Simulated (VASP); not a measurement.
Wanted: the native input for a VASP 6.6.1 run.

```
Task                   : single point
Functional             : PBE
Potentials or basis    : VASP PAW PBE potentials, release 64 (Si, C)
Cutoff                 : 600 eV
k mesh                 : 6 × 6 × 6
Occupations            : gaussian, width 0.1 eV
Spin                   : collinear spin
Starting moments       : [0.0, 1.0, 1.0, 1.0] μB
Dipole correction      : no
Further INCAR settings : ALGO = Normal; EDIFF = 1e-06; NBANDS = 20
```

The structure of SiC3 lies in POSCAR:

```
SiC3
1.0
    3.2123187414      0.0000000000      0.0000000000
    0.0000000000      3.2123187414      0.0000000000
    0.0000000000      0.0000000000      3.2123187414
Si C
1 3
Direct
    0.5000000000      0.5000000000      0.5000000000
    0.0000000000      0.0000000000      0.5000000000
    0.5000000000      0.0000000000      0.0000000000
    0.0000000000      0.5000000000      0.0000000000
```

The input as run:

INCAR

```
ALGO = Normal ; EDIFF = 1E-6
ENCUT = 600 ; GGA = PE
GGA_COMPAT = False ; ISIF = 2
ISMEAR = 0 ; ISPIN = 2
LASPH = True ; LCHARG = False
LORBIT = 11 ; LREAL = False
LWAVE = False ; MAGMOM = 0 1 1 1
NBANDS = 20 ; NELM = 200
PREC = Accurate ; SIGMA = 0.1
```

KPOINTS

```
k-points
0
Gamma
  6 6 6
```

Potentials or basis: VASP PAW PBE potentials, release 64 (Si, C).

The run is started by

```bash
$ cat potpaw_PBE.64/Si/POTCAR potpaw_PBE.64/C/POTCAR > POTCAR
$ mpirun -np 1 vasp_std > vasp.out
```

Results of the run:

```yaml
Pressure: 0.2 GPa
Band_gap_on_the_k_mesh: zero (filled and empty bands overlap)
Net_moment: 0.00 μB per cell
Valence_electrons_inside_the_program's_atomic_spheres: Si 1.40; C 2.15
```

Wall time 51 s on 1 thread of Intel(R) Xeon(R) Processor (Emerald Rapids), with other jobs on the host, peak memory 0.17 GiB.
